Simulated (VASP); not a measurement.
Wanted: the native input for a VASP 6.6.1 run.

```
Task                   : single point
Functional             : PBE
Potentials or basis    : VASP PAW PBE potentials, release 64 (Mg, Zn, O)
Cutoff                 : 520 eV
k mesh                 : 4 × 4 × 4
Occupations            : gaussian, width 0.1 eV
Spin                   : no spin polarisation
Dipole correction      : no
Further INCAR settings : ALGO = Normal; EDIFF = 1e-06; NBANDS = 41
```

The structure of MgZn3O4 lies in POSCAR:

```
MgZn3O4
1.0
    4.5982569100      0.0000000000      0.0000000000
    0.0000000000      4.5982569100      0.0000000000
    0.0000000000      0.0000000000      4.5982569100
Mg Zn O
1 3 4
Direct
    0.0000000000      0.0000000000      0.0000000000
    0.5000000000      0.0000000000      0.5000000000
    0.5000000000      0.5000000000      0.0000000000
    0.0000000000      0.5000000000      0.5000000000
    0.2500000000      0.7500000000      0.7500000000
    0.2500000000      0.2500000000      0.2500000000
    0.7500000000      0.7500000000      0.2500000000
    0.7500000000      0.2500000000      0.7500000000
```

One way to write it, as run:

INCAR

```
ALGO = Normal
EDIFF = 1E-6
ENCUT = 520
GGA = PE
ISIF = 2
ISMEAR = 0
LASPH = T
LCHARG = F
LREAL = F
LWAVE = F
NBANDS = 41
NELM = 100
PREC = Accurate
SIGMA = 0.1
```

KPOINTS

```
k-points
0
Gamma
  4 4 4
```

Potentials or basis: VASP PAW PBE potentials, release 64 (Mg, Zn, O).

Command:

```console
$ cat potpaw_PBE.64/Mg/POTCAR potpaw_PBE.64/Zn/POTCAR potpaw_PBE.64/O/POTCAR > POTCAR
$ mpirun -np 1 vasp_std > vasp.out
```

Results of the run:

```yaml
Pressure: 1.9 GPa
Band_gap_on_the_k_mesh: 1.28 eV
```

Wall time 49 s on 1 thread of Intel Xeon 8259CL, with other jobs on the host, peak memory 0.21 GiB.
